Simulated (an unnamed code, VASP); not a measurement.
**Lu3AlN4 in VASP and in the unnamed code**

Contents of INCAR:

```
ALGO = Normal ; EDIFF = 1E-7
EDIFFG = -0.08 ; ENCUT = 600
GGA = PE ; GGA_COMPAT = False
IBRION = 2 ; ISIF = 3
ISMEAR = 0 ; LASPH = True
LCHARG = False ; LREAL = False
LWAVE = False ; NELM = 120
NELMIN = 4 ; NSW = 36
PREC = Accurate ; SIGMA = 0.15
```

The input KPOINTS:

```
k-points
0
Gamma
  4 4 2
```

File POSCAR:

```
Lu3AlN4
1.0
    3.3237630000      0.0000000000      0.0000000000
    0.0000000000      3.3237630000      0.0000000000
    0.0000000000      0.0000000000      9.3331867300
Lu Al N
3 1 4
Direct
    0.5000000000      0.5000000000      0.7475339800
    0.0000000000      0.0000000000      0.5000000000
    0.5000000000      0.5000000000      0.2524660200
    0.0000000000      0.0000000000      0.0000000000
    0.0000000000      0.0000000000      0.2516997800
    0.5000000000      0.5000000000      0.0000000000
    0.0000000000      0.0000000000      0.7483002200
    0.5000000000      0.5000000000      0.5000000000
```

Input for the unnamed code:

```yaml
crystal:
  lattice:
    - [3.323763, 0.0, 0.0]
    - [0.0, 3.323763, 0.0]
    - [0.0, 0.0, 9.33318673]
  atoms:
    - { symbol: Lu, position: [0.5, 0.5, 0.74753398] }
    - { symbol: Lu, position: [0.0, 0.0, 0.5] }
    - { symbol: Lu, position: [0.5, 0.5, 0.25246602] }
    - { symbol: Al, position: [0.0, 0.0, 0.0] }
    - { symbol: "N", position: [0.0, 0.0, 0.25169978] }
    - { symbol: "N", position: [0.5, 0.5, 0.0] }
    - { symbol: "N", position: [0.0, 0.0, 0.74830022] }
    - { symbol: "N", position: [0.5, 0.5, 0.5] }
basis:
  ecutwfc: 420
kpoints:
  mp_grid: { grid: [4, 4, 2] }
hamiltonian:
  xc: pbe
scf:
  occupations: { method: gaussian, width: 0.15 }
  lower_state_search: "off"
output:
  forces: true
  stress: true
  eigenvalues: true
relax:
  adjacent_minimum: "off"
  f_tol: 0.08
  max_steps: 16
  cell: { stress_tol: 0.8 }
```

Change from the starting cell: species swapped into the CaCd3O4 type (P4/mmm, No. 123).

Alike in both runs: task relaxation of cell and atoms; functional PBE; k mesh 4 × 4 × 2; occupations gaussian, width 0.15 eV; no spin polarisation.

```csv
,VASP,unnamed code
version,VASP 6.6.1,unnamed code
potentials or method,"VASP PAW PBE potentials, release 64 (Lu, Al, N)","scalar-relativistic, plane waves, PAW"
plane-wave cutoff (eV),600,420
valence electrons in the cell,98,98
```

```tsv
	VASP	unnamed code	unnamed code less VASP
gap on the k mesh at the Fermi level, each at its own relaxed structure (eV)	0.07	0.08	+0.004
relaxed volume (Å³/atom)	12.59	12.56	-0.028
relaxed length of the cell vector where the two differ most in proportion (Å)	9.154	9.136	-0.0182
```

The k mesh is coarse, so the values compare programs but aren't converged. Neither program's run includes spin-orbit coupling.

Cost of the runs:

- unnamed code: 37 s of wall time on 1 thread of an AMD EPYC 7R43 (Zen 3), started by `dft run input.yaml --threads 1 --pin off --max-ram 2560MiB --backend cpu --events-out ev --progress --plain --runs-dir out`.

Each time is that of a single run on a shared host, so it is rough. The unnamed code's time covers its whole relaxation, of 6 steps. The unnamed code was a development build.
